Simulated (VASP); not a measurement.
# Hf (Fm-3m) in VASP: settings compared

The runs below take Hf through single point, with PBEsol, PBEsol+D4.

All numbers are computed with VASP 6.6.1; they aren't measurements. Logs are shortened: lines on timing, memory, paths and dates and some standing lists are left out, and cuts for length are marked.

## (1) The cell of the first run

It takes space group Fm-3m (No. 225, cubic). Conventional cell: a = 4.539 Å, b = 4.539 Å, c = 4.539 Å, α = 90.00°, β = 90.00°, γ = 90.00°. Within 4.2 Å of Hf (site symmetry m-3m) lie 12 Hf at 3.21 Å.

This isn't the form of Hf at room conditions, which is hcp.

## (2) Single point, PBEsol, non-collinear spin, zero start, spin-orbit coupling

The input, INCAR:

```
PREC = Accurate
ENCUT = 500
EDIFF = 1E-6
ISMEAR = 0
SIGMA = 0.1
LREAL = False
LASPH = True
NELM = 200
ALGO = Normal
ISIF = 2
LWAVE = False
LCHARG = False
MAGMOM = 0 0 0
LORBIT = 11
LSORBIT = True
GGA_COMPAT = False
LORBMOM = True
LMAXMIX = 4
GGA = PS
NBANDS = 21
```

The input, KPOINTS:

```
regular mesh
0
Gamma
  16 16 16
```

The input, POSCAR:

```
Hf
1.0
    0.0000000000      2.2697177573      2.2697177573
    2.2697177573      0.0000000000      2.2697177573
    2.2697177573      2.2697177573      0.0000000000
Hf
1
Direct
    0.0000000000      0.0000000000      0.0000000000
```

Potentials or basis: VASP PAW PBE potentials, release 64 (Hf_pv).

Started as:

```console
cat potpaw_PBE.64/Hf_pv/POTCAR > POTCAR
mpirun -np 1 vasp_ncl > vasp.out
```

OUTCAR:

```text
PREC = Accurate
   ENCUT = 500
   EDIFF = 1E-6
   ISMEAR = 0
   LREAL = False
   LASPH = True
   NELM = 200
   ISIF = 2
   LORBIT = 11
   LSORBIT = True
   GGA = PS

 ion  position               nearest neighbor table
   1  0.000  0.000  0.000-

  LATTYP: Found a face centered cubic cell.
 ALAT       =     4.5394355146

  Lattice vectors:

 A1 = (   0.0000000000,   2.2697177573,   2.2697177573)
 A2 = (   2.2697177573,   0.0000000000,   2.2697177573)
 A3 = (   2.2697177573,   2.2697177573,   0.0000000000)

Analysis of symmetry for initial positions (statically):
=====================================================================
 Subroutine PRICEL returns:
 Original cell was already a primitive cell.

 Routine SETGRP: Setting up the symmetry group for a
 face centered cubic supercell.

 Subroutine GETGRP returns: Found 48 space group operations
 (whereof 48 operations were pure point group operations)
 out of a pool of 48 trial point group operations.

The static configuration has the point symmetry O_h .

Analysis of symmetry for dynamics (positions and initial velocities):
=====================================================================
 Subroutine PRICEL returns:
 Original cell was already a primitive cell.

 Routine SETGRP: Setting up the symmetry group for a
 face centered cubic supercell.

 Subroutine GETGRP returns: Found 48 space group operations
 (whereof 48 operations were pure point group operations)
 out of a pool of 48 trial point group operations.

The dynamic configuration has the point symmetry O_h .

Analysis of structural, dynamic, and magnetic symmetry:
=====================================================================
 Subroutine PRICEL returns:
 Original cell was already a primitive cell.

 Routine SETGRP: Setting up the symmetry group for a
 face centered cubic supercell.

 Subroutine GETGRP returns: Found 48 space group operations
 (whereof 48 operations were pure point group operations)
 out of a pool of 48 trial point group operations.

The overall configuration has the point symmetry O_h .

 Subroutine INISYM returns: Found 48 space group operations
 (whereof 48 operations are pure point group operations),
 and found     1 'primitive' translations

----------------------------------------------------------------------------------------

                                     Primitive cell

  volume of cell :      23.3854

  direct lattice vectors                    reciprocal lattice vectors
     0.000000000  2.269717757  2.269717757    -0.220291707  0.220291707  0.220291707
     2.269717757  0.000000000  2.269717757     0.220291707 -0.220291707  0.220291707
     2.269717757  2.269717757  0.000000000     0.220291707  0.220291707 -0.220291707

  length of vectors
     3.209865635  3.209865635  3.209865635     0.381556430  0.381556430  0.381556430

  position of ions in fractional coordinates (direct lattice)
     0.000000000  0.000000000  0.000000000

  ion indices of the primitive-cell ions
   primitive index   ion index
                 1           1

----------------------------------------------------------------------------------------

 KPOINTS: regular mesh

Automatic generation of k-mesh.
 Grid dimensions read from file:
 generate k-points for:   16   16   16

 Generating k-lattice:

  Cartesian coordinates                     Fractional coordinates (reciprocal lattice)
    -0.013768232  0.013768232  0.013768232     0.062500000  0.000000000  0.000000000
     0.013768232 -0.013768232  0.013768232     0.000000000  0.062500000  0.000000000
     0.013768232  0.013768232 -0.013768232     0.000000000  0.000000000  0.062500000

  Length of vectors
     0.023847277  0.023847277  0.023847277

  Shift w.r.t. Gamma in fractional coordinates (k-lattice)
     0.000000000  0.000000000  0.000000000

 Subroutine IBZKPT returns following result:
 ===========================================

 Found    145 irreducible k-points:

 Following reciprocal coordinates:
            Coordinates               Weight
  0.000000  0.000000  0.000000      1.000000
  0.062500  0.000000  0.000000      8.000000
  0.125000  0.000000  0.000000      8.000000
  0.187500  0.000000  0.000000      8.000000
  0.250000  0.000000  0.000000      8.000000
  0.312500  0.000000  0.000000      8.000000
[... 16 lines left out ...]
 -0.125000  0.062500  0.000000     24.000000
 -0.062500  0.062500  0.000000     12.000000
 [... further k-points ...]
   k-points           NKPTS =    145   k-points in BZ     NKDIM =    145   number of bands    NBANDS=     21
   number of dos      NEDOS =    301   number of ions     NIONS =      1
   total plane-waves  NPLWV =  13824
   dimension x,y,z NGX =    24 NGY =   24 NGZ =   24
   dimension x,y,z NGXF=    48 NGYF=   48 NGZF=   48
   ions per type =               1
   NGX,Y,Z   is equivalent  to a cutoff of  12.43, 12.43, 12.43 a.u.
   NGXF,Y,Z  is equivalent  to a cutoff of  24.86, 24.86, 24.86 a.u.
 SYSTEM =  unknown system
   PREC   = accura    normal or accurate (medium, high low for compatibility)
   ISTART =      0    job   : 0-new  1-cont  2-samecut
   ICHARG =      2    charge: 1-file 2-atom 10-const
   ISPIN  =      1    spin polarized calculation?
   LNONCOLLINEAR =      T non collinear calculations
   LSORBIT =      T    spin-orbit coupling
   LASPH  =      T    aspherical Exc in radial PAW
   ENCUT  =  500.0 eV  36.75 Ry    6.06 a.u.   5.85  5.85  5.85*2*pi/ulx,y,z
   NELM   =    200;   NELMIN=  2; NELMDL= -5     # of ELM steps
   EDIFF  = 0.1E-05   stopping-criterion for ELM
   LREAL  =      F    real-space projection
   EDIFFG = 0.1E-04   stopping-criterion for IOM
   NSW    =      0    number of steps for IOM
   IBRION =     -1    ionic relax: 0-MD 1-quasi-New 2-CG
   NFREE  =      0    steps in history (QN), initial steepest desc. (CG)
   ISIF   =      2    stress and relaxation
   ISYM   =      2    0-nonsym 1-usesym 2-fastsym
   POTIM  = 0.5000    time-step for ionic-motion
   TEBEG  =    0.0;   TEEND  =   0.0 temperature during run
   PSTRESS=    0.0 pullay stress
   NELECT =      10.0000    total number of electrons
   NUPDOWN=      -1.0000    fix difference up-down
   EMIN   =  10.00;   EMAX   =-10.00  energy-range for DOS
   EFERMI =   0.00;   METHOD = LEGACY
   ISMEAR =     0;   SIGMA  =   0.10  broadening in eV -4-tet -1-fermi 0-gaus
   EFERMI_NEDOS =   21; number of points for ismear=-14 and -15
   IALGO  =     38    algorithm
   IMIX   =      4    mixing-type and parameters
     AMIX     =   0.40;   BMIX     =  1.00
     AMIX_MAG =   1.60;   BMIX_MAG =  1.00
  volume/ion in A,a.u.               =      23.39       157.81
  Fermi-wavevector in a.u.,A,eV,Ry     =   1.233369  2.330729 20.697165  1.521199
  Thomas-Fermi vector in A             =   2.368102
   LORBIT       =     11    0 simple, 1 ext, 2 COOP (PROOUT), +10 PAW based schemes
   GGA     = PS    functional components
   LHFCALC =     F    Hartree Fock is set to
   AEXX    =    0.0000 exact exchange contribution
   IVDW    =     0    specifies the selected vdW correction
   LEPSILON=     F    determine dielectric tensor
   LRPA    =     F    only Hartree local field effects (RPA)
 Gauss-broadening in eV      SIGMA  =   0.10
  energy-cutoff  :      500.00
  volume of cell :       23.39
 maximum number of plane-waves:      1218
   NGX = 11   NGY = 11   NGZ = 11

 number of electron      10.0000000 magnetization       0.0000000      0.0000000      0.0000000

 number of electron      10.0000000 magnetization      -0.0000000      0.0000000      0.0000000

 number of electron      10.0000000 magnetization       0.0000000     -0.0000000     -0.0000000

 Free energy of the ion-electron system (eV)
  ---------------------------------------------------
  ext. energy  EPLUGINS =         0.00000000
  ---------------------------------------------------
  free energy    TOTEN  =       -11.07091130 eV

  energy without entropy =      -11.06089042  energy(sigma->0) =      -11.06590086

 E-fermi :   4.2752     XC(G=0): -11.1941

 val. band max:        4.2682236360   @ k =  -0.2500   0.0625   0.0000
 cond. band min:       4.2776533958   @ k =  -0.3125   0.3750   0.1250
 fundamental gap:      0.0094297598
 Fermi energy:         4.2751873099

 k-point     1 :       0.0000    0.0000    0.0000
  band No.  band energies     occupation
      1     -30.7221      1.00000
      2     -30.7221      1.00000
      3     -23.5996      1.00000
      4     -23.5996      1.00000
      5     -23.5996      1.00000
      6     -23.5996      1.00000
[... 13 lines left out ...]
     20      15.5085      0.00000
     21      17.1207      0.00000

 k-point     2 :       0.0625    0.0000    0.0000
  band No.  band energies     occupation
      1     -30.7296      1.00000
      2     -30.7296      1.00000
      3     -23.6248      1.00000
      4     -23.6248      1.00000
      5     -23.6040      1.00000
      6     -23.6040      1.00000
[... 13 lines left out ...]
     20      15.7990      0.00000
     21      17.1199      0.00000

 k-point     3 :       0.1250    0.0000    0.0000
  band No.  band energies     occupation
      1     -30.7510      1.00000
      2     -30.7510      1.00000
      3     -23.6956      1.00000
      4     -23.6956      1.00000
      5     -23.6165      1.00000
      6     -23.6165      1.00000
[... 13 lines left out ...]
     20      16.5211      0.00000
     21      17.1152      0.00000
[... 457 lines left out ...]
 k-point    23 :      -0.1250    0.0625    0.0000
  band No.  band energies     occupation
      1     -30.7667      1.00000
      2     -30.7667      1.00000
      3     -23.7410      1.00000
      4     -23.7410      1.00000
      5     -23.6315      1.00000
      6     -23.6315      1.00000
[... 13 lines left out ...]
     20      16.9566      0.00000
     21      17.1200      0.00000

 k-point    24 :      -0.0625    0.0625    0.0000
  band No.  band energies     occupation
      1     -30.7417      1.00000
      2     -30.7417      1.00000
      3     -23.6621      1.00000
      4     -23.6621      1.00000
      5     -23.6141      1.00000
      6     -23.6141      1.00000
[... 13 lines left out ...]
     20      16.2533      0.00000
     21      17.1182      0.00000

 [... further k-points ...]

------------------------ aborting loop because EDIFF is reached ----------------------------------------

  FORCE on cell =-STRESS in cart. coord.  units (eV):
  Direction    XX          YY          ZZ          XY          YZ          ZX
  --------------------------------------------------------------------------------------
  -------------------------------------------------------------------------------------
  Total       -1.2227245     -1.2227245     -1.2227245      0.0000000     -0.0000000      0.0000000
  in kB      -83.7709886    -83.7709886    -83.7709886      0.0000000     -0.0000000      0.0000000
  external PRESSURE =     -83.7709886 kB  Pullay stress =       0.0000000 kB

 VOLUME and BASIS-vectors are now :
 -----------------------------------------------------------------------------
  energy-cutoff  :      500.00
  volume of cell :       23.39
      direct lattice vectors                 reciprocal lattice vectors
     0.000000000  2.269717757  2.269717757    -0.220291707  0.220291707  0.220291707
     2.269717757  0.000000000  2.269717757     0.220291707 -0.220291707  0.220291707
     2.269717757  2.269717757  0.000000000     0.220291707  0.220291707 -0.220291707

 POSITION                                       TOTAL-FORCE (eV/Angst)
 -----------------------------------------------------------------------------------
      0.00000      0.00000      0.00000         0.000000      0.000000      0.000000
 -----------------------------------------------------------------------------------
    total drift:                               -0.000000      0.000000     -0.000000

  FREE ENERGIE OF THE ION-ELECTRON SYSTEM (eV)
  ---------------------------------------------------
  free  energy   TOTEN  =       -11.0709113035 eV

  energy  without entropy=      -11.0608904246  energy(sigma->0) =      -11.06590086

 orbital moment (x)

 # of ion     p       d       tot
 ----------------------------------------
  1         0.000  -0.000  -0.000
 ----------------------------------------
            0.000  -0.000  -0.000

 orbital moment (y)

 # of ion     p       d       tot
 ----------------------------------------
  1         0.000   0.000   0.000
 ----------------------------------------
            0.000   0.000   0.000

 orbital moment (z)

 # of ion     p       d       tot
 ----------------------------------------
  1         0.000   0.000   0.000
 ----------------------------------------
            0.000   0.000   0.000

 Spin-Orbit-Coupling matrix elements

 Ion:    1  E_soc:     -1.3587831
 l=   1
     0.0000000    -0.2182953    -0.2182953
    -0.2182953     0.0000000    -0.2182953
    -0.2182953    -0.2182953     0.0000000
 l=   2
     0.0000000    -0.0018233     0.0000000    -0.0018233    -0.0063452
    -0.0018233     0.0000000    -0.0047589    -0.0018233    -0.0015863
     0.0000000    -0.0047589     0.0000000    -0.0047589     0.0000000
    -0.0018233    -0.0018233    -0.0047589     0.0000000    -0.0015863
    -0.0063452    -0.0015863     0.0000000    -0.0015863     0.0000000
 l=   3
     0.0000000     0.0000000     0.0000000     0.0000000     0.0000000     0.0000000     0.0000000
     0.0000000     0.0000000     0.0000000     0.0000000     0.0000000     0.0000000     0.0000000
     0.0000000     0.0000000     0.0000000     0.0000000     0.0000000     0.0000000     0.0000000
     0.0000000     0.0000000     0.0000000     0.0000000     0.0000000     0.0000000     0.0000000
     0.0000000     0.0000000     0.0000000     0.0000000     0.0000000     0.0000000     0.0000000
     0.0000000     0.0000000     0.0000000     0.0000000     0.0000000     0.0000000     0.0000000
     0.0000000     0.0000000     0.0000000     0.0000000     0.0000000     0.0000000     0.0000000

 total charge

# of ion       s       p       d       tot
------------------------------------------
    1        0.379   6.419   1.514   8.313

 magnetization (x)

# of ion       s       p       d       tot
------------------------------------------
    1        0.000   0.000   0.000   0.000

 magnetization (y)

# of ion       s       p       d       tot
------------------------------------------
    1       -0.000   0.000   0.000  -0.000

 magnetization (z)

# of ion       s       p       d       tot
------------------------------------------
    1       -0.000   0.000   0.000  -0.000
```

It took 76 s on 1 thread of Intel Xeon 8481C, shared host; peak memory 0.26 GiB.

What came out:

* Free energy: -11.0709 eV
* Pressure: -8.4 GPa
* Net moment: 0.00 μB per cell
* Valence electrons inside the program's atomic spheres: Hf 8.31

Moments on the atoms (μB; x, y, z):
```
Hf  0.00 0.00 0.00
```

Caveat: the cell stands under tension; the PAW data sets were made with another functional, which shifts forces and pressure a little.

[end of part 1 of 2]
